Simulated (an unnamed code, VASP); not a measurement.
## CaO: VASP beside the unnamed code

```
Ca O
1.0
     2.91220   -1.69522   -0.37685
     2.91220    1.69522   -0.37685
    -1.23178    0.00000    5.74253
Ca O
2 2
Direct
  0.50000 0.00000 0.50000
  0.00000 0.50000 0.00000
  0.74998 0.25002 0.25000
  0.25002 0.74998 0.75000
```

Alike in both runs: functional r2SCAN; k mesh 6 × 6 × 4; occupations gaussian, width 0.1 eV; no spin polarisation.

The unnamed code relaxed the structure, and its values are those at the end. VASP's run is a single point on that final structure, the one shown.

|  | VASP | unnamed code |
| --- | --- | --- |
| version | VASP 6.6.1 | unnamed code |
| potentials or method | VASP PAW PBE potentials, release 64 (Ca_sv, O) | scalar-relativistic, plane waves, PAW |
| plane-wave cutoff (eV) | 520 | 500 |
| valence electrons in the cell | 32 | 32 |

|  | VASP | unnamed code | unnamed code less VASP |
| --- | --- | --- | --- |
| gap on the k mesh at the Fermi level (eV) | 4.19 | 4.20 | +0.013 |
| least direct gap on the mesh (eV) | 4.56 | 4.57 | +0.015 |
| pressure (GPa) | 1.1 | 0.0 | -1.07 |

VASP's potentials were made for PBE, not for r2SCAN. The functional is the same, so the differences come from potentials, cutoffs and numerics.

Cost of the runs:

- unnamed code: 90 s of wall time on 2 threads of an Arm Neoverse V1, started by `dft run input.yaml --threads 2 --pin off --max-ram 5120MiB --backend cpu --events-out ev --progress --plain --runs-dir out`.

Each time is that of a single run on a shared host, so it is rough. The unnamed code's time covers its whole relaxation, of 18 steps. The unnamed code was a development build.
